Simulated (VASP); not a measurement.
# CdS (P3m1) in VASP: notebook

Aim: see how the results for CdS move with the level of theory and the settings. Levels: PBE0, PBEsol-based global hybrid with 25 % exact exchange, B3LYP, PBEsol, HSE06. Tasks: single point, relaxation of cell and atoms.

All numbers are computed with VASP 6.6.1; they aren't measurements. Logs are shortened: lines on timing, memory, paths and dates and some standing lists are left out, and cuts for length are marked.

### 1 The cell of the first run

It takes space group P3m1 (No. 156, trigonal). The conventional cell has a = 4.261 Å, b = 4.261 Å, c = 5.804 Å, α = 90.00°, β = 90.00°, γ = 120.00°. Cd (site symmetry 3m) has 3 S at 2.46 Å within 3.2 Å. Within 3.2 Å of S (site symmetry 3m) lie 3 Cd at 2.46 Å.

### 2 Single point, PBE0

Input file POSCAR:

```
CdS
1.0
    4.2611695877      0.0000000000      0.0000000000
   -2.1305847939      3.6902811128      0.0000000000
    0.0000000000      0.0000000000      5.8041729400
Cd S
1 1
Direct
    0.0000000000      0.0000000000      0.4426919200
    0.6666666667      0.3333333333      0.4343080800
```

Input file INCAR.step1:

```
SYSTEM = CdS
PREC = Accurate
ENCUT = 520
EDIFF = 1E-5
ISMEAR = -1
SIGMA = 0.05
LREAL = .False.
LASPH = .True.
NELM = 100
ALGO = Normal
ISIF = 2
LWAVE = .True.
LCHARG = .False.
NBANDS = 16
GGA = PE
```

Input file INCAR.step2:

```
SYSTEM = CdS
PREC = Accurate
ENCUT = 520
EDIFF = 1E-7
ISMEAR = -1
SIGMA = 0.05
LREAL = .False.
LASPH = .True.
NELM = 100
ALGO = Normal
ISIF = 2
LWAVE = .False.
LCHARG = .False.
GGA = PE
LHFCALC = .True.
AEXX = 0.25
PRECFOCK = Normal
NBANDS = 16
ISTART = 1
```

Input file KPOINTS:

```
regular mesh
0
Gamma
  4 4 3
  0 0 0
```

Potentials or basis: VASP PAW PBE potentials, release 64 (Cd, S).

On the command line:

```
> cat potpaw_PBE.64/Cd/POTCAR potpaw_PBE.64/S/POTCAR > POTCAR
> cp INCAR.step1 INCAR
> mpirun -np 1 vasp_std > vasp.out
> cp INCAR.step2 INCAR
> mpirun -np 1 vasp_std > vasp.out
```

OUTCAR:

```text
SYSTEM = CdS
   PREC = Accurate
   ENCUT = 520
   EDIFF = 1E-7
   ISMEAR = -1
   LREAL = .False.
   LASPH = .True.
   NELM = 100
   ISIF = 2
   GGA = PE
   LHFCALC = .True.
   AEXX = 0.25
   PRECFOCK = Normal
   ISTART = 1

 ion  position               nearest neighbor table
   1  0.000  0.000  0.443-   2 2.46   2 2.46   2 2.46
   2  0.667  0.333  0.434-   1 2.46   1 2.46   1 2.46

  LATTYP: Found a hexagonal cell.
 ALAT       =     4.2611695877
 C/A-ratio  =     1.3621079426

  Lattice vectors:

 A1 = (   4.2611695877,   0.0000000000,   0.0000000000)
 A2 = (  -2.1305847939,   3.6902811128,   0.0000000000)
 A3 = (   0.0000000000,   0.0000000000,   5.8041729400)

Analysis of symmetry for initial positions (statically):
=====================================================================
 Subroutine PRICEL returns:
 Original cell was already a primitive cell.

 Routine SETGRP: Setting up the symmetry group for a
 hexagonal supercell.

 Subroutine GETGRP returns: Found  6 space group operations
 (whereof  6 operations were pure point group operations)
 out of a pool of 24 trial point group operations.

The static configuration has the point symmetry C_3v.

Analysis of symmetry for dynamics (positions and initial velocities):
=====================================================================
 Subroutine PRICEL returns:
 Original cell was already a primitive cell.

 Routine SETGRP: Setting up the symmetry group for a
 hexagonal supercell.

 Subroutine GETGRP returns: Found  6 space group operations
 (whereof  6 operations were pure point group operations)
 out of a pool of 24 trial point group operations.

The dynamic configuration has the point symmetry C_3v.

 Subroutine INISYM returns: Found  6 space group operations
 (whereof  6 operations are pure point group operations),
 and found     1 'primitive' translations

----------------------------------------------------------------------------------------

                                     Primitive cell

  volume of cell :      91.2701

  direct lattice vectors                    reciprocal lattice vectors
     4.261169588  0.000000000  0.000000000     0.234677353  0.135491033  0.000000000
    -2.130584794  3.690281113  0.000000000     0.000000000  0.270982066  0.000000000
     0.000000000  0.000000000  5.804172940     0.000000000  0.000000000  0.172289835

  length of vectors
     4.261169588  4.261169588  5.804172940     0.270982066  0.270982066  0.172289835

  position of ions in fractional coordinates (direct lattice)
     0.000000000  0.000000000  0.442691920
     0.666666667  0.333333333  0.434308080

  ion indices of the primitive-cell ions
   primitive index   ion index
                 1           1
                 2           2

----------------------------------------------------------------------------------------

 KPOINTS: regular mesh

Automatic generation of k-mesh.
 Grid dimensions read from file:
 generate k-points for:    4    4    3

 Generating k-lattice:

  Cartesian coordinates                     Fractional coordinates (reciprocal lattice)
     0.058669338  0.033872758  0.000000000     0.250000000 -0.000000000  0.000000000
     0.000000000  0.067745516  0.000000000     0.000000000  0.250000000  0.000000000
     0.000000000  0.000000000  0.057429945     0.000000000  0.000000000  0.333333333

  Length of vectors
     0.067745516  0.067745516  0.057429945

  Shift w.r.t. Gamma in fractional coordinates (k-lattice)
     0.000000000  0.000000000  0.000000000

 Subroutine IBZKPT returns following result:
 ===========================================

 Found      9 irreducible k-points:

 Following reciprocal coordinates:
            Coordinates               Weight
  0.000000  0.000000  0.000000      1.000000
  0.250000 -0.000000  0.000000      6.000000
  0.500000 -0.000000  0.000000      3.000000
  0.250000  0.250000  0.000000      6.000000
  0.000000  0.000000  0.333333      2.000000
  0.250000 -0.000000  0.333333      6.000000
  0.000000  0.250000  0.333333      6.000000
  0.500000 -0.000000  0.333333      6.000000
  0.250000  0.250000  0.333333     12.000000
   k-points           NKPTS =      9   k-points in BZ     NKDIM =     48   number of bands    NBANDS=     16
   number of dos      NEDOS =    301   number of ions     NIONS =      2
   total plane-waves  NPLWV =  49152
   dimension x,y,z NGX =    32 NGY =   32 NGZ =   48
   dimension x,y,z NGXF=    64 NGYF=   64 NGZF=   96
   ions per type =               1   1
   NGX,Y,Z   is equivalent  to a cutoff of  12.48, 12.48, 13.75 a.u.
   NGXF,Y,Z  is equivalent  to a cutoff of  24.97, 24.97, 27.50 a.u.
 SYSTEM =  CdS
   PREC   = accura    normal or accurate (medium, high low for compatibility)
   ISTART =      1    job   : 0-new  1-cont  2-samecut
   ICHARG =      0    charge: 1-file 2-atom 10-const
   ISPIN  =      1    spin polarized calculation?
   LNONCOLLINEAR =      F non collinear calculations
   LSORBIT =      F    spin-orbit coupling
   LASPH  =      T    aspherical Exc in radial PAW
   ENCUT  =  520.0 eV  38.22 Ry    6.18 a.u.   7.92  7.92 10.79*2*pi/ulx,y,z
   NELM   =    100;   NELMIN=  2; NELMDL=  0     # of ELM steps
   EDIFF  = 0.1E-06   stopping-criterion for ELM
   LREAL  =      F    real-space projection
   EDIFFG = 0.1E-05   stopping-criterion for IOM
   NSW    =      0    number of steps for IOM
   IBRION =     -1    ionic relax: 0-MD 1-quasi-New 2-CG
   NFREE  =      0    steps in history (QN), initial steepest desc. (CG)
   ISIF   =      2    stress and relaxation
   ISYM   =      3    0-nonsym 1-usesym 2-fastsym
   POTIM  = 0.5000    time-step for ionic-motion
   TEBEG  =    0.0;   TEEND  =   0.0 temperature during run
   PSTRESS=    0.0 pullay stress
   NELECT =      18.0000    total number of electrons
   NUPDOWN=      -1.0000    fix difference up-down
   EMIN   =  10.00;   EMAX   =-10.00  energy-range for DOS
   EFERMI =   0.00;   METHOD = LEGACY
   ISMEAR =    -1;   SIGMA  =   0.05  broadening in eV -4-tet -1-fermi 0-gaus
   EFERMI_NEDOS =   21; number of points for ismear=-14 and -15
   IALGO  =     38    algorithm
   IMIX   =      1    mixing-type and parameters
     AMIX     =   0.40;   BMIX     =  1.00
     AMIX_MAG =   1.60;   BMIX_MAG =  1.00
  volume/ion in A,a.u.               =      45.64       307.96
  Fermi-wavevector in a.u.,A,eV,Ry     =   0.952919  1.800756 12.354841  0.908055
  Thomas-Fermi vector in A             =   2.081527
   LORBIT       =      0    0 simple, 1 ext, 2 COOP (PROOUT), +10 PAW based schemes
   GGA     = PE    functional components
   LHFCALC =     T    Hartree Fock is set to
   PRECFOCK=normal    Normal, Fast or Accurate (Low or Medium for compatibility)
   ENCUT4O =  -1.0   cutoff for four orbital integrals eV
   NKREDX  =     1    reduce k-point grid by
   NKREDY  =     1    reduce k-point grid by
   NKREDZ  =     1    reduce k-point grid by
   AEXX    =    0.2500 exact exchange contribution
   HFSCREEN=    0.0000 screening length (either q_TF or 0.3 A-1)
   HFSCREENC=   0.0000 screening length for correlation (either q_TF or 0.3 A-1)
   ENCUTFOCK=  -1.0 apply spherical cutoff to Coloumb kernel
   IVDW    =     0    specifies the selected vdW correction
   LEPSILON=     F    determine dielectric tensor
   LRPA    =     F    only Hartree local field effects (RPA)
 non-spin polarized calculation
  energy-cutoff  :      520.00
  volume of cell :       91.27
 maximum number of plane-waves:      2466
 NGX is ok and might be reduce to    32

 number of electron      18.0000002 magnetization

 Free energy of the ion-electron system (eV)
  ---------------------------------------------------
  ext. energy  EPLUGINS =         0.00000000
  ---------------------------------------------------
  free energy    TOTEN  =        -7.64265105 eV

  energy without entropy =       -7.64265105  energy(sigma->0) =       -7.64265105

 E-fermi :  -1.9469     XC(G=0):  -4.8056

 val. band max:       -3.0839289055   @ k =   0.0000   0.0000   0.3333
 cond. band min:       0.1326982548   @ k =   0.0000   0.0000   0.0000
 fundamental gap:      3.2166271602
 Fermi energy:        -1.9468579647

 k-point     1 :       0.0000    0.0000    0.0000
  band No.  band energies     occupation
      1     -15.8952      2.00000
      2     -11.8943      2.00000
      3     -11.8943      2.00000
      4     -11.4369      2.00000
      5     -11.4369      2.00000
      6     -11.1876      2.00000
[... 8 lines left out ...]
     15       9.7699      0.00000
     16      10.6393      0.00000

 k-point     2 :       0.2500   -0.0000    0.0000
  band No.  band energies     occupation
      1     -15.7150      2.00000
      2     -11.7982      2.00000
      3     -11.7567      2.00000
      4     -11.4905      2.00000
      5     -11.4443      2.00000
      6     -11.1041      2.00000
[... 8 lines left out ...]
     15       9.5437      0.00000
     16       9.9200      0.00000

 k-point     3 :       0.5000   -0.0000    0.0000
  band No.  band energies     occupation
      1     -15.5351      2.00000
      2     -11.6358      2.00000
      3     -11.6073      2.00000
      4     -11.5412      2.00000
      5     -11.4513      2.00000
      6     -10.9488      2.00000
[... 8 lines left out ...]
     15       9.1293      0.00000
     16       9.6323      0.00000

 k-point     4 :       0.2500    0.2500    0.0000
  band No.  band energies     occupation
      1     -15.5355      2.00000
      2     -11.7108      2.00000
      3     -11.5861      2.00000
      4     -11.5291      2.00000
      5     -11.4640      2.00000
      6     -10.8923      2.00000
[... 8 lines left out ...]
     15       7.4839      0.00000
     16       8.9116      0.00000

 k-point     5 :       0.0000    0.0000    0.3333
  band No.  band energies     occupation
      1     -15.8922      2.00000
      2     -11.8942      2.00000
      3     -11.8942      2.00000
      4     -11.4372      2.00000
      5     -11.4372      2.00000
      6     -11.1808      2.00000
[... 8 lines left out ...]
     15       9.9998      0.00000
     16      10.1923      0.00000

 k-point     6 :       0.2500   -0.0000    0.3333
  band No.  band energies     occupation
      1     -15.7125      2.00000
      2     -11.7978      2.00000
      3     -11.7567      2.00000
      4     -11.4915      2.00000
      5     -11.4447      2.00000
      6     -11.0990      2.00000
[... 8 lines left out ...]
     15       8.7883      0.00000
     16       9.3694      0.00000

 k-point     7 :       0.0000    0.2500    0.3333
  band No.  band energies     occupation
      1     -15.7125      2.00000
      2     -11.7978      2.00000
      3     -11.7567      2.00000
      4     -11.4915      2.00000
      5     -11.4446      2.00000
      6     -11.0989      2.00000
[... 8 lines left out ...]
     15       8.6892      0.00000
     16       9.3815      0.00000

 k-point     8 :       0.5000   -0.0000    0.3333
  band No.  band energies     occupation
      1     -15.5331      2.00000
      2     -11.6343      2.00000
      3     -11.6072      2.00000
      4     -11.5426      2.00000
      5     -11.4517      2.00000
      6     -10.9477      2.00000
[... 8 lines left out ...]
     15       8.8347      0.00000
     16       9.8428      0.00000

 k-point     9 :       0.2500    0.2500    0.3333
  band No.  band energies     occupation
      1     -15.5334      2.00000
      2     -11.7100      2.00000
      3     -11.5857      2.00000
      4     -11.5303      2.00000
      5     -11.4646      2.00000
      6     -10.8905      2.00000
[... 8 lines left out ...]
     15       8.7633      0.00000
     16      10.1391      0.00000

------------------------ aborting loop because EDIFF is reached ----------------------------------------

  FORCE on cell =-STRESS in cart. coord.  units (eV):
  Direction    XX          YY          ZZ          XY          YZ          ZX
  --------------------------------------------------------------------------------------
  -------------------------------------------------------------------------------------
  Total       -0.5546999     -0.5546999     -0.0083875      0.0000000      0.0000000      0.0000000
  in kB       -9.7373340     -9.7373340     -0.1472362      0.0000000      0.0000000      0.0000000
  external PRESSURE =      -6.5406347 kB  Pullay stress =       0.0000000 kB

 VOLUME and BASIS-vectors are now :
 -----------------------------------------------------------------------------
  energy-cutoff  :      520.00
  volume of cell :       91.27
      direct lattice vectors                 reciprocal lattice vectors
     4.261169588  0.000000000  0.000000000     0.234677353  0.135491033  0.000000000
    -2.130584794  3.690281113  0.000000000     0.000000000  0.270982066  0.000000000
     0.000000000  0.000000000  5.804172940     0.000000000  0.000000000  0.172289835

 POSITION                                       TOTAL-FORCE (eV/Angst)
 -----------------------------------------------------------------------------------
      0.00000      0.00000      2.56946         0.000000     -0.000000     -0.015633
      2.13058      1.23009      2.52080        -0.000000      0.000000      0.015633
 -----------------------------------------------------------------------------------
    total drift:                               -0.000035      0.000021     -0.000135

  FREE ENERGIE OF THE ION-ELECTRON SYSTEM (eV)
  ---------------------------------------------------
  free  energy   TOTEN  =        -7.6426510514 eV

  energy  without entropy=       -7.6426510513  energy(sigma->0) =       -7.64265105
```

Run time: 8.5 min. Hardware: 1 thread of Intel Xeon Platinum 8488C (Sapphire Rapids), shared host; peak memory 0.22 GiB.

Results:

- Free energy: -7.6427 eV
- Pressure: -0.7 GPa
- Largest force: 0.016 eV/Å
- Band gap on the k mesh: 3.22 eV

Forces on the atoms (eV/Å):
```
Cd   0.000  0.000 -0.016
S    0.000  0.000  0.016
```

Levels at points of the mesh, in eV from the valence-band top:
```tsv
k point	band 6	band 7	band 8	band 9	band 10	band 11	band 12	band 13
(0.00, 0.00, 0.00)	-8.10	-1.25	0.00	0.00	3.22	7.14	8.83	8.83
(0.50, 0.00, 0.00)	-7.86	-3.83	-1.38	-0.31	5.51	6.91	8.43	9.01
```

Caveat: the k points lie up to 0.43 Å⁻¹ apart; the PAW data sets were made with another functional, which shifts forces and pressure a little. A k mesh can miss the band edges.

### 3 Single point, PBEsol-based global hybrid with 25 % exact exchange

POSCAR is that of step 2.

Input file INCAR.step1:

```
SYSTEM = CdS
ALGO = Normal ; EDIFF = 1E-5
ENCUT = 520 ; GGA = PE
ISIF = 2 ; ISMEAR = -1
LASPH = .True. ; LCHARG = .False.
LREAL = .False. ; LWAVE = .True.
NBANDS = 16 ; NELM = 60
PREC = Accurate ; SIGMA = 0.05
```

Input file INCAR.step2:

```
SYSTEM = CdS
AEXX = 0.25 ; ALGO = Normal
EDIFF = 1E-6 ; ENCUT = 520
GGA = PS ; ISIF = 2
ISMEAR = -1 ; ISTART = 1
LASPH = .True. ; LCHARG = .False.
LHFCALC = .True. ; LREAL = .False.
LWAVE = .False. ; NBANDS = 16
NELM = 60 ; PREC = Accurate
PRECFOCK = Normal ; SIGMA = 0.05
```

Input file KPOINTS:

```
k-points
0
Gamma
  4 4 3
  0 0 0
```

Potentials or basis: VASP PAW PBE potentials, release 64 (Cd, S).

On the command line:

```
> cat potpaw_PBE.64/Cd/POTCAR potpaw_PBE.64/S/POTCAR > POTCAR
> cp INCAR.step1 INCAR
> mpirun -np 1 vasp_std > vasp.out
> cp INCAR.step2 INCAR
> mpirun -np 1 vasp_std > vasp.out
```

Run time: 5.2 min. Hardware: 1 thread of Intel Xeon Platinum 8488C (Sapphire Rapids), shared host; peak memory 0.23 GiB.

Results (log left out):

| Item | Value |
| --- | --- |
| Free energy | -8.0014 eV |
| Pressure | -1.6 GPa |
| Largest force | 0.024 eV/Å |
| Band gap on the k mesh | 3.16 eV |

Forces in eV/Å, atoms in the order of the input:
```
Cd   0.000  0.000 -0.024
S    0.000  0.000  0.024
```

Stress tensor (GPa, compression positive):
```
-2.37  0.00  0.00
 0.00 -2.37  0.00
 0.00  0.00  0.01
```

Levels at points of the mesh, in eV from the valence-band top:
```tsv
k point	band 6	band 7	band 8	band 9	band 10	band 11	band 12	band 13
(0.00, 0.00, 0.00)	-8.10	-1.26	0.00	0.00	3.16	7.20	8.76	8.76
(0.50, 0.00, 0.00)	-7.87	-3.88	-1.40	-0.30	5.44	6.87	8.48	9.07
```

Caveat: the k points lie up to 0.43 Å⁻¹ apart; the PAW data sets were made with another functional, which shifts forces and pressure a little.

(Continued in part 2 of 2.)
